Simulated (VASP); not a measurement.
# ScGa2AsP2 (P4/mmm) in VASP: a series of runs

The runs below take ScGa2AsP2 through relaxation of cell and atoms, single point, with PBE.

Program: VASP 6.6.1. These are calculated values, not measurements. Logs are shortened: lines on timing, memory, paths and dates and some standing lists are left out, and cuts for length are marked.

### 1 The cell of the first run

The structure is tetragonal, space group P4/mmm (No. 123). Conventional cell: a = 4.061 Å, b = 4.061 Å, c = 8.287 Å, α = 90.00°, β = 90.00°, γ = 90.00°. Sc (site symmetry 4/mmm) has 4 Ga at 2.87 Å within 3.8 Å. Within 2.7 Å of Ga (site symmetry 4/mmm) lie 4 P at 2.03 Å. Within 3.8 Å of Ga (site symmetry 4/mmm) lie 4 Sc at 2.87 Å. P (site symmetry mmm) has 2 Ga at 2.03 Å and 2 As at 2.03 Å within 2.7 Å. As (site symmetry 4/mmm) has 4 P at 2.03 Å within 2.7 Å.

The cell was generated, and may not be a known phase.

### 2 Relaxation of cell and atoms, PBE

File INCAR:

```
SYSTEM = ScGa2AsP2
PREC = Accurate
ENCUT = 600
EDIFF = 1E-6
ISMEAR = 0
SIGMA = 0.1
LREAL = .False.
LASPH = .True.
NELM = 80
ALGO = Normal
ISIF = 3
LWAVE = .False.
LCHARG = .False.
GGA = PE
IBRION = 2
NSW = 90
EDIFFG = -0.04
```

File KPOINTS:

```
regular mesh
0
Gamma
  4 4 2
  0 0 0
```

File POSCAR:

```
ScGa2AsP2
1.0
    4.0611061200      0.0000000000      0.0000000000
    0.0000000000      4.0611061200      0.0000000000
    0.0000000000      0.0000000000      8.2868558600
Sc Ga P As
1 2 2 1
Direct
    0.0000000000      0.0000000000      0.0000000000
    0.0000000000      0.0000000000      0.5000000000
    0.5000000000      0.5000000000      0.0000000000
    0.0000000000      0.5000000000      0.5000000000
    0.5000000000      0.0000000000      0.5000000000
    0.5000000000      0.5000000000      0.5000000000
```

Potentials or basis: VASP PAW PBE potentials, release 64 (Sc_sv, Ga_d, P, As).

Started as:

```bash
$ cat potpaw_PBE.64/Sc_sv/POTCAR potpaw_PBE.64/Ga_d/POTCAR potpaw_PBE.64/P/POTCAR potpaw_PBE.64/As/POTCAR > POTCAR
$ mpirun -np 1 vasp_std > vasp.out
```

OUTCAR:

```text
SYSTEM = ScGa2AsP2
   PREC = Accurate
   ENCUT = 600
   EDIFF = 1E-6
   ISMEAR = 0
   LREAL = .False.
   LASPH = .True.
   NELM = 80
   ISIF = 3
   GGA = PE
   IBRION = 2
   NSW = 90
   EDIFFG = -0.04

 ion  position               nearest neighbor table
   1  0.000  0.000  0.000-   3 2.87   3 2.87   3 2.87   3 2.87
   2  0.000  0.000  0.500-   4 2.03   5 2.03   4 2.03   5 2.03   6 2.87   6 2.87   6 2.87   6 2.87

   3  0.500  0.500  0.000-   1 2.87   1 2.87   1 2.87   1 2.87
   4  0.000  0.500  0.500-   2 2.03   6 2.03   2 2.03   6 2.03   5 2.87   5 2.87   5 2.87   5 2.87

   5  0.500  0.000  0.500-   2 2.03   6 2.03   6 2.03   2 2.03   4 2.87   4 2.87   4 2.87   4 2.87

   6  0.500  0.500  0.500-   4 2.03   5 2.03   5 2.03   4 2.03   2 2.87   2 2.87   2 2.87   2 2.87

  LATTYP: Found a simple tetragonal cell.
 ALAT       =     4.0611061200
 C/A-ratio  =     2.0405415705

  Lattice vectors:

 A1 = (   4.0611061200,   0.0000000000,   0.0000000000)
 A2 = (   0.0000000000,   4.0611061200,   0.0000000000)
 A3 = (   0.0000000000,   0.0000000000,   8.2868558600)

Analysis of symmetry for initial positions (statically):
=====================================================================
 Subroutine PRICEL returns:
 Original cell was already a primitive cell.

 Routine SETGRP: Setting up the symmetry group for a
 simple tetragonal supercell.

 Subroutine GETGRP returns: Found 16 space group operations
 (whereof 16 operations were pure point group operations)
 out of a pool of 16 trial point group operations.

The static configuration has the point symmetry D_4h.

Analysis of symmetry for dynamics (positions and initial velocities):
=====================================================================
 Subroutine PRICEL returns:
 Original cell was already a primitive cell.

 Routine SETGRP: Setting up the symmetry group for a
 simple tetragonal supercell.

 Subroutine GETGRP returns: Found 16 space group operations
 (whereof 16 operations were pure point group operations)
 out of a pool of 16 trial point group operations.

The dynamic configuration has the point symmetry D_4h.

 Subroutine INISYM returns: Found 16 space group operations
 (whereof 16 operations are pure point group operations),
 and found     1 'primitive' translations

----------------------------------------------------------------------------------------

                                     Primitive cell

  volume of cell :     136.6717

  direct lattice vectors                    reciprocal lattice vectors
     4.061106120  0.000000000  0.000000000     0.246238333  0.000000000  0.000000000
     0.000000000  4.061106120  0.000000000     0.000000000  0.246238333  0.000000000
     0.000000000  0.000000000  8.286855860     0.000000000  0.000000000  0.120673029

  length of vectors
     4.061106120  4.061106120  8.286855860     0.246238333  0.246238333  0.120673029

  position of ions in fractional coordinates (direct lattice)
     0.000000000  0.000000000  0.000000000
     0.000000000  0.000000000  0.500000000
     0.500000000  0.500000000  0.000000000
     0.000000000  0.500000000  0.500000000
     0.500000000  0.000000000  0.500000000
     0.500000000  0.500000000  0.500000000

  ion indices of the primitive-cell ions
   primitive index   ion index
                 1           1
                 2           2
                 3           3
                 4           4
                 5           5
                 6           6

----------------------------------------------------------------------------------------

 KPOINTS: regular mesh

Automatic generation of k-mesh.
 Grid dimensions read from file:
 generate k-points for:    4    4    2

 Generating k-lattice:

  Cartesian coordinates                     Fractional coordinates (reciprocal lattice)
     0.061559583  0.000000000  0.000000000     0.250000000  0.000000000  0.000000000
     0.000000000  0.061559583  0.000000000     0.000000000  0.250000000  0.000000000
     0.000000000  0.000000000  0.060336515     0.000000000  0.000000000  0.500000000

  Length of vectors
     0.061559583  0.061559583  0.060336515

  Shift w.r.t. Gamma in fractional coordinates (k-lattice)
     0.000000000  0.000000000  0.000000000

 Subroutine IBZKPT returns following result:
 ===========================================

 Found     12 irreducible k-points:

 Following reciprocal coordinates:
            Coordinates               Weight
  0.000000  0.000000  0.000000      1.000000
  0.250000  0.000000  0.000000      4.000000
  0.500000  0.000000  0.000000      2.000000
  0.250000  0.250000  0.000000      4.000000
  0.500000  0.250000  0.000000      4.000000
  0.500000  0.500000  0.000000      1.000000
  0.000000  0.000000  0.500000      1.000000
  0.250000  0.000000  0.500000      4.000000
  0.500000  0.000000  0.500000      2.000000
  0.250000  0.250000  0.500000      4.000000
  0.500000  0.250000  0.500000      4.000000
  0.500000  0.500000  0.500000      1.000000
   k-points           NKPTS =     12   k-points in BZ     NKDIM =     12   number of bands    NBANDS=     31
   number of dos      NEDOS =    301   number of ions     NIONS =      6
   total plane-waves  NPLWV =  71680
   dimension x,y,z NGX =    32 NGY =   32 NGZ =   70
   dimension x,y,z NGXF=    64 NGYF=   64 NGZF=  140
   ions per type =               1   2   2   1
   NGX,Y,Z   is equivalent  to a cutoff of  13.10, 13.10, 14.04 a.u.
   NGXF,Y,Z  is equivalent  to a cutoff of  26.20, 26.20, 28.09 a.u.
 SYSTEM =  ScGa2AsP2
   PREC   = accura    normal or accurate (medium, high low for compatibility)
   ISTART =      0    job   : 0-new  1-cont  2-samecut
   ICHARG =      2    charge: 1-file 2-atom 10-const
   ISPIN  =      1    spin polarized calculation?
   LNONCOLLINEAR =      F non collinear calculations
   LSORBIT =      F    spin-orbit coupling
   LASPH  =      T    aspherical Exc in radial PAW
   ENCUT  =  600.0 eV  44.10 Ry    6.64 a.u.   8.11  8.11 16.55*2*pi/ulx,y,z
   NELM   =     80;   NELMIN=  2; NELMDL= -5     # of ELM steps
   EDIFF  = 0.1E-05   stopping-criterion for ELM
   LREAL  =      F    real-space projection
   EDIFFG = -.4E-01   stopping-criterion for IOM
   NSW    =     90    number of steps for IOM
   IBRION =      2    ionic relax: 0-MD 1-quasi-New 2-CG
   NFREE  =      1    steps in history (QN), initial steepest desc. (CG)
   ISIF   =      3    stress and relaxation
   ISYM   =      2    0-nonsym 1-usesym 2-fastsym
   POTIM  = 0.5000    time-step for ionic-motion
   TEBEG  =    0.0;   TEEND  =   0.0 temperature during run
   PSTRESS=    0.0 pullay stress
   NELECT =      52.0000    total number of electrons
   NUPDOWN=      -1.0000    fix difference up-down
   EMIN   =  10.00;   EMAX   =-10.00  energy-range for DOS
   EFERMI =   0.00;   METHOD = LEGACY
   ISMEAR =     0;   SIGMA  =   0.10  broadening in eV -4-tet -1-fermi 0-gaus
   EFERMI_NEDOS =   21; number of points for ismear=-14 and -15
   IALGO  =     38    algorithm
   IMIX   =      4    mixing-type and parameters
     AMIX     =   0.40;   BMIX     =  1.00
     AMIX_MAG =   1.60;   BMIX_MAG =  1.00
  volume/ion in A,a.u.               =      22.78       153.72
  Fermi-wavevector in a.u.,A,eV,Ry     =   1.186269  2.241723 19.146578  1.407234
  Thomas-Fermi vector in A             =   2.322445
   LORBIT       =      0    0 simple, 1 ext, 2 COOP (PROOUT), +10 PAW based schemes
   GGA     = PE    functional components
   LHFCALC =     F    Hartree Fock is set to
   AEXX    =    0.0000 exact exchange contribution
   IVDW    =     0    specifies the selected vdW correction
   LEPSILON=     F    determine dielectric tensor
   LRPA    =     F    only Hartree local field effects (RPA)
 conjugate gradient relaxation of ions
 non-spin polarized calculation
 Gauss-broadening in eV      SIGMA  =   0.10
  energy-cutoff  :      600.00
  volume of cell :      136.67
 maximum number of plane-waves:      4600
   NGX = 17   NGY = 17   NGZ = 33

--------------------------------------- Ionic step        1  -------------------------------------------

 number of electron      52.0000023 magnetization

 Free energy of the ion-electron system (eV)
  ---------------------------------------------------
  ext. energy  EPLUGINS =         0.00000000
  ---------------------------------------------------
  free energy    TOTEN  =       -16.89820269 eV

  energy without entropy =      -16.86627653  energy(sigma->0) =      -16.88223961

------------------------ aborting loop because EDIFF is reached ----------------------------------------

  FORCE on cell =-STRESS in cart. coord.  units (eV):
  Direction    XX          YY          ZZ          XY          YZ          ZX
  --------------------------------------------------------------------------------------
  -------------------------------------------------------------------------------------
  Total       49.8259983     49.8259983     -2.2582674      0.0000000      0.0000000      0.0000000
  in kB      584.1012429    584.1012429    -26.4732641      0.0000000      0.0000000      0.0000000
  external PRESSURE =     380.5764073 kB  Pullay stress =       0.0000000 kB
[... 27 lines left out ...]
--------------------------------------- Ionic step        2  -------------------------------------------

 number of electron      51.9999983 magnetization

------------------------ aborting loop EDIFF was not reached (unconverged)  ----------------------------

  FORCE on cell =-STRESS in cart. coord.  units (eV):
  Direction    XX          YY          ZZ          XY          YZ          ZX
  --------------------------------------------------------------------------------------
  -------------------------------------------------------------------------------------
  Total      -14.5329702    -14.5329702     -6.8221664      0.0000000     -0.0000000      0.0000000
  in kB      -88.4508709    -88.4508709    -41.5212139      0.0000000     -0.0000000      0.0000000
  external PRESSURE =     -72.8076519 kB  Pullay stress =       0.0000000 kB
[... 479 lines left out ...]
     30       5.6627      0.00000
     31       5.9245      0.00000

[... ionic steps 4 to 20 ...]

--------------------------------------- Ionic step       21  -------------------------------------------

 number of electron      52.0000035 magnetization

 E-fermi :   5.4534     XC(G=0): -10.1944
[... 490 lines left out ...]
--------------------------------------- Ionic step       23  -------------------------------------------

 number of electron      52.0000015 magnetization

 Free energy of the ion-electron system (eV)
  ---------------------------------------------------
  ext. energy  EPLUGINS =         0.00000000
  ---------------------------------------------------
  free energy    TOTEN  =       -25.31092362 eV

  energy without entropy =      -25.27781902  energy(sigma->0) =      -25.29437132

 E-fermi :   4.8458     XC(G=0):  -9.9009

 val. band max:        4.8166554969   @ k =   0.5000   0.2500   0.0000
 cond. band min:       4.9440659205   @ k =   0.2500   0.0000   0.0000
 fundamental gap:      0.1274104236
 Fermi energy:         4.8457942152
[... 439 lines left out ...]
  FREE ENERGIE OF THE ION-ELECTRON SYSTEM (eV)
  ---------------------------------------------------
  free  energy   TOTEN  =       -25.3109236209 eV

  energy  without entropy=      -25.2778190160  energy(sigma->0) =      -25.29437132

 reached required accuracy - stopping structural energy minimisation
```

It took 13 min on 1 thread of Intel Xeon 6975P-C (Granite Rapids), shared host; peak memory 0.32 GiB.

What came out:

```yaml
Free_energy: -25.3109 eV
Relaxed_volume: 21.58 Å³/atom
Relaxed_cell: a = 5.056 Å, b = 5.056 Å, c = 5.065 Å, α = 90.00°, β = 90.00°, γ = 90.00°
Space_group_after_relaxing_to_0.1_Å: P4/mmm (No. 123)
Pressure_after_relaxing: 0.1 GPa
Band_gap_on_the_k_mesh: zero (bands 26 and 27 overlap by 0.46 eV)
```

Final structure:
```cif
data_structure
_symmetry_space_group_name_H-M 'P 1'
_symmetry_Int_Tables_number 1
_cell_length_a 5.0561
_cell_length_b 5.0561
_cell_length_c 5.0647
_cell_angle_alpha 90.000
_cell_angle_beta 90.000
_cell_angle_gamma 90.000
_cell_volume 129.47
loop_
_atom_site_label
_atom_site_type_symbol
_atom_site_fract_x
_atom_site_fract_y
_atom_site_fract_z
_atom_site_occupancy
Sc1 Sc 0.00000 0.00000 0.00000 1
Ga1 Ga 0.00000 0.00000 0.50000 1
Ga2 Ga 0.50000 0.50000 0.00000 1
P1 P 0.00000 0.50000 0.50000 1
P2 P 0.50000 0.00000 0.50000 1
As1 As 0.50000 0.50000 0.50000 1
```

Levels at points of the mesh, in eV from the Fermi level:
```
           k point  band 23  band 24  band 25  band 26  band 27  band 28  band 29  band 30
(0.00, 0.00, 0.00)    -2.35    -2.35    -0.77    -0.55     0.82     0.82     0.86     0.95
(0.50, 0.00, 0.00)    -2.23    -1.10    -0.58    -0.36    -0.18     0.53     0.93     1.54
(0.50, 0.50, 0.00)    -0.43    -0.26    -0.26    -0.06     0.30     0.63     0.63     0.65
(0.00, 0.00, 0.50)    -2.48    -2.28    -1.65     0.24     0.24     0.27     1.11     1.36
(0.50, 0.00, 0.50)    -1.12    -0.84    -0.40    -0.29    -0.23     1.15     1.20     1.93
(0.50, 0.50, 0.50)    -0.39     0.11     0.11     0.22     0.86     1.06     1.06     1.09
```

Caveat: the k points lie up to 0.62 Å⁻¹ apart in the final cell; semilocal functionals underestimate gaps, and a narrow one can read as zero; a cell axis changed by over 15 % at a fixed basis, so the end point is rough.

### 3 Single point, PBE

This run uses another cell than the first one, of 21.71 Å³/atom.

File INCAR:

```
SYSTEM = ScGa2AsP2
ALGO     = Normal         ! electronic algorithm
EDIFF    = 1E-6           ! SCF threshold, eV
ENCUT    = 520            ! plane-wave cutoff, eV
GGA      = PE             ! functional
ISIF     = 2              ! what is computed and relaxed
ISMEAR   = 0              ! smearing method
LASPH    = .TRUE.         ! aspherical terms in the spheres
LCHARG   = .FALSE.        ! write CHGCAR
LREAL    = .FALSE.        ! projectors in reciprocal space
LWAVE    = .FALSE.        ! write WAVECAR
NBANDS   = 35             ! bands
NELM     = 100            ! most SCF steps
PREC     = Accurate       ! precision mode
SIGMA    = 0.1            ! smearing width, eV
```

File KPOINTS:

```
k-points
0
G
  8 8 8
  0 0 0
```

Edit POSCAR of step 2 so:

```diff
@@ -2,5 +2,5 @@
 1.0
-    4.0611061200      0.0000000000      0.0000000000
-    0.0000000000      4.0611061200      0.0000000000
-    0.0000000000      0.0000000000      8.2868558600
+    4.9274703945      0.0000000000      0.0000000000
+    0.0000000000      4.9274703945      0.0000000000
+    0.0000000000      0.0000000000      5.3640010062
 Sc Ga P As
```

Potentials or basis: VASP PAW PBE potentials, release 64 (Sc_sv, Ga_d, P, As).

Started as:

```bash
$ cat potpaw_PBE.64/Sc_sv/POTCAR potpaw_PBE.64/Ga_d/POTCAR potpaw_PBE.64/P/POTCAR potpaw_PBE.64/As/POTCAR > POTCAR
$ mpirun -np 1 vasp_std > vasp.out
```

Wall time 2.7 min (1 thread of Intel Xeon 6975P-C (Granite Rapids), shared host); peak memory 0.5 GiB.

The run converged. Its results:

* Free energy: -25.6192 eV
* Pressure: 0.1 GPa
* Band gap on the k mesh: zero (bands 26 and 27 overlap by 0.87 eV)

Levels at points of the mesh, in eV from the Fermi level:
| k point | band 23 | band 24 | band 25 | band 26 | band 27 | band 28 | band 29 | band 30 |
| --- | --- | --- | --- | --- | --- | --- | --- | --- |
| (0.00, 0.00, 0.00) | -2.50 | -2.49 | -0.77 | -0.60 | 0.52 | 0.68 | 0.68 | 0.80 |
| (0.50, 0.00, 0.00) | -2.67 | -1.28 | -0.44 | -0.43 | -0.12 | 0.19 | 0.80 | 1.35 |
| (0.50, 0.50, 0.00) | -0.56 | -0.23 | -0.23 | -0.14 | 0.02 | 0.47 | 0.47 | 0.82 |
| (0.00, 0.00, 0.50) | -2.59 | -1.92 | -1.65 | 0.29 | 0.41 | 0.41 | 0.69 | 0.90 |
| (0.50, 0.00, 0.50) | -1.13 | -0.77 | -0.33 | -0.31 | -0.13 | 0.90 | 1.01 | 1.20 |
| (0.50, 0.50, 0.50) | -0.54 | 0.22 | 0.23 | 0.23 | 0.73 | 1.07 | 1.08 | 1.08 |

### 4 Relaxation of cell and atoms, PBE

This run uses another cell than the first one, of 21.67 Å³/atom.

File INCAR:

```
SYSTEM = ScGa2AsP2
ALGO = Normal ; EDIFF = 1E-6
EDIFFG = -0.04 ; ENCUT = 600
GGA = PE ; IBRION = 2
ISIF = 3 ; ISMEAR = 0
LASPH = .TRUE. ; LCHARG = .FALSE.
LREAL = .FALSE. ; LWAVE = .FALSE.
NELM = 60 ; NSW = 90
PREC = Accurate ; SIGMA = 0.1
```

File KPOINTS:

```
k-points
0
G
  4 4 4
  0 0 0
```

Edit POSCAR of step 3 so:

```diff
@@ -2,5 +2,5 @@
 1.0
-    4.9274703945      0.0000000000      0.0000000000
-    0.0000000000      4.9274703945      0.0000000000
-    0.0000000000      0.0000000000      5.3640010062
+    5.0737295955      0.0000000000      0.0000000000
+    0.0000000000      5.0737295955      0.0000000000
+    0.0000000000      0.0000000000      5.0498956233
 Sc Ga P As
```

Started as:

```bash
$ cat potpaw_PBE.64/Sc_sv/POTCAR potpaw_PBE.64/Ga_d/POTCAR potpaw_PBE.64/P/POTCAR potpaw_PBE.64/As/POTCAR > POTCAR
$ mpirun -np 1 vasp_std > vasp.out
```

Run time: 2 min. Hardware: 1 thread of Intel Xeon 6975P-C (Granite Rapids), shared host; peak memory 0.32 GiB.

The run converged. Its results:

```yaml
Free_energy: -25.2786 eV
Relaxed_volume: 21.82 Å³/atom
Relaxed_cell: a = 4.999 Å, b = 4.999 Å, c = 5.239 Å, α = 90.00°, β = 90.00°, γ = 90.00°
Space_group_after_relaxing_to_0.1_Å: P4/mmm (No. 123)
Energy_gained_by_relaxing: 18.0 meV/atom
Ionic_steps: 4
Pressure_after_relaxing: -0.1 GPa
Band_gap_on_the_k_mesh: zero (bands 26 and 27 overlap by 0.52 eV)
```

Step by step:
```csv
step,energy change (eV),largest force (eV/Å),pressure (GPa),volume (Å³)
1,0.0000,0.0000,1.15,130.00
2,-0.1023,0.0000,-0.82,132.84
3,-0.1026,0.0000,-0.73,132.69
4,-0.1078,0.0000,-0.08,130.91
```

Final structure:
```xyz
6
Lattice="4.9986 0.0000 0.0000 0.0000 4.9986 0.0000 0.0000 0.0000 5.2392" Properties=species:S:1:pos:R:3 pbc="T T T"
Sc    0.0000    0.0000    0.0000
Ga    0.0000    0.0000    2.6196
Ga    2.4993    2.4993    0.0000
P     0.0000    2.4993    2.6196
P     2.4993    0.0000    2.6196
As    2.4993    2.4993    2.6196
```

Levels at points of the mesh, in eV from the Fermi level:
```csv
k point,band 24,band 25,band 26,band 27,band 28,band 29
"(0.00, 0.00, 0.00)",-2.43,-0.70,-0.68,0.64,0.74,0.74
"(0.50, 0.00, 0.00)",-1.16,-0.50,-0.45,-0.15,0.33,0.85
"(0.50, 0.50, 0.00)",-0.21,-0.21,-0.05,0.03,0.50,0.50
"(0.00, 0.00, 0.50)",-2.14,-1.66,0.34,0.34,0.38,0.87
"(0.50, 0.00, 0.50)",-0.80,-0.36,-0.30,-0.18,1.05,1.06
"(0.50, 0.50, 0.50)",0.18,0.19,0.19,0.94,1.03,1.07
```

### 5 The runs side by side

| task | cell | k mesh | cutoff (eV) | gap on the mesh (eV) | pressure (GPa) | relaxed volume (Å³/atom) |
| --- | --- | --- | --- | --- | --- | --- |
| relaxation of cell and atoms | relaxed from a = 4.061, b = 4.061, c = 8.287 Å, 6 atoms | 4 × 4 × 2 | 600 | none | 0.1 | 21.58 |
| single point | a = 4.927, b = 4.927, c = 5.364 Å, 6 atoms | 8 × 8 × 8 | 520 | none | 0.1 | - |
| relaxation of cell and atoms | relaxed from a = 5.074, b = 5.074, c = 5.050 Å, 6 atoms | 4 × 4 × 4 | 600 | none | -0.1 | 21.82 |

Alike in all rows: level PBE; potentials or basis VASP PAW PBE potentials, release 64 (Sc_sv, Ga_d, P, As); no spin polarisation; smearing gaussian 0.1 eV.

Caveats: some runs use coarse meshes; semilocal functionals underestimate gaps, and a narrow one can read as zero (at least some runs); a cell axis changed by over 15 % at a fixed basis, so the end point is rough (at least some runs).

Total energies depend on the potentials used, so only differences within one code and one set of settings carry meaning.

The gap in the log of VASP goes by the Fermi energy; the results here count the filled bands.